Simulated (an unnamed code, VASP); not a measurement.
# Two plane-wave programs on Al2Pt

```xyz
6
Lattice="-3.0217 3.0217 2.6377 3.0217 -3.0217 2.6377 3.0217 3.0217 -2.6377" Properties=species:S:1:pos:R:3 pbc="T T T"
Al    3.9940    0.9722    0.0000
Al    2.0495    0.9722    2.6377
Al   -0.9722    2.0495    2.6377
Al    0.9722    2.0495    0.0000
Pt    0.0000    0.0000    3.9566
Pt    0.0000    0.0000    1.3189
```

Alike in both runs: functional r2SCAN; k mesh 10 × 10 × 10; occupations gaussian, width 0.1 eV; no spin polarisation.

The unnamed code relaxed the structure, and its values are those at the end. VASP's run is a single point on that final structure, the one shown.

```csv
,VASP,unnamed code
version,VASP 6.6.1,unnamed code
potentials or method,"VASP PAW PBE potentials, release 64 (Al, Pt)","scalar-relativistic, plane waves, PAW"
plane-wave cutoff (eV),520,500
valence electrons in the cell,32,48
```

|  | VASP | unnamed code | unnamed code less VASP |
| --- | --- | --- | --- |
| gap on the k mesh at the Fermi level (eV) | none | none | - |
| pressure (GPa) | -0.2 | 0.0 | +0.15 |

VASP's potentials were made for PBE, not for r2SCAN. A gap of «none» marks a metal or a gap that the smearing closes. VASP's potentials hold 32 valence electrons a cell and the unnamed code's 48, so a difference there can come from the potentials and not from the codes.

Neither program's run includes spin-orbit coupling.

Cost of the runs:

- unnamed code: 106 s of wall time on 1 thread of an Arm Neoverse V2, started by `dft run input.yaml --threads 1 --pin off --max-ram 2560MiB --backend cpu --events-out ev --progress --plain --runs-dir out`.

Each run was timed once on a host shared with other jobs, which can slow it. The unnamed code's time covers its whole relaxation, of 4 steps. The unnamed code was a development build. These times show the scale of the cost.
